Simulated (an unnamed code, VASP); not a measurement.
# Two plane-wave programs on MoS2

File INCAR:

```
ALGO = Normal
EDIFF = 1E-8
ENCUT = 520
GGA = CA
ISIF = 2
ISMEAR = -1
LASPH = True
LCHARG = False
LEFG = True
LREAL = False
LWAVE = False
NBANDS = 35
NELM = 100
PREC = Accurate
SIGMA = 0.03
```

File KPOINTS:

```
k-points
0
Gamma
  10 10 3
```

The input POSCAR:

```
MoS2
1.0
    3.1504296109      0.0000000000      0.0000000000
   -1.5752148055      2.7283520759      0.0000000000
    0.0000000000      0.0000000000     12.2538792915
Mo S
2 4
Direct
    0.3333333333      0.6666666667      0.2500000000
    0.6666666667      0.3333333333      0.7500000000
    0.3333333333      0.6666666667      0.6275000000
    0.6666666667      0.3333333333      0.1275000000
    0.3333333333      0.6666666667      0.8725000000
    0.6666666667      0.3333333333      0.3725000000
```

Input for the unnamed code:

```yaml
crystal:
  lattice:
    - [3.1504296109, 0.0, 0.0]
    - [-1.5752148055, 2.7283520759, 0.0]
    - [0.0, 0.0, 12.2538792915]
  atoms:
    - { symbol: Mo, position: [0.3333333333, 0.6666666667, 0.25] }
    - { symbol: Mo, position: [0.6666666667, 0.3333333333, 0.75] }
    - { symbol: S, position: [0.3333333333, 0.6666666667, 0.6275] }
    - { symbol: S, position: [0.6666666667, 0.3333333333, 0.1275] }
    - { symbol: S, position: [0.3333333333, 0.6666666667, 0.8725] }
    - { symbol: S, position: [0.6666666667, 0.3333333333, 0.3725] }
kpoints:
  mp_grid: { grid: [10, 10, 3] }
scf:
  occupations: { method: fermi_dirac, width: 0.03 }
hamiltonian:
  xc: lda
  pseudopotentials: { kind: paw }
output:
  forces: true
  stress: true
  eigenvalues: true
  efg: { contact_densities: true }
```

Change from the starting cell: volume scaled by 0.99, PAW files.

Alike in both runs: task electric field gradients; functional LDA; k mesh 10 × 10 × 3; occupations fermi-dirac, width 0.03 eV; no spin polarisation.

```csv
,VASP,unnamed code
version,VASP 6.6.1,unnamed code
potentials or method,"VASP PAW LDA potentials, release 64 (Mo_sv, S)","PAW with the unnamed code's default frozen-core files, scalar-relativistic"
plane-wave cutoff (eV),520,420
valence electrons in the cell,52,52
```

|  | VASP | unnamed code | unnamed code less VASP |
| --- | --- | --- | --- |
| pressure (GPa) | 2.8 | 2.7 | -0.11 |
| traceless stress, the component that is largest in VASP (GPa) | 4.72 | 4.76 | +0.045 |
| rms of the force components (eV/Å) | 0.447 | 0.441 | -0.0065 |
| size of Vzz on the site where it differs most (V/Å²) | 97.9 | 93.7 | -4.24 |

LDA's correlation is that of Perdew and Zunger in VASP and of Perdew and Wang (1992) in the unnamed code. Atom by atom the forces differ by 0.006 eV/Å (rms over components).

Run times:

|  | unnamed code | VASP |
| --- | --- | --- |
| wall time | 3.4 s | not given |
| run on | 2 threads | 1 core |
| processor | Arm Neoverse V1 | Intel Xeon Platinum 8488C (Sapphire Rapids) |
| launch command | `dft run input.yaml --threads 2 --pin off --max-ram 8192MiB --backend cpu --events-out ev --progress --plain --runs-dir out` | `mpirun -np 1 vasp_std > vasp.out` |

Each time is that of a single run on a shared host, so it is rough. A run may also have computed things that aren't shown. The unnamed code was a development build.
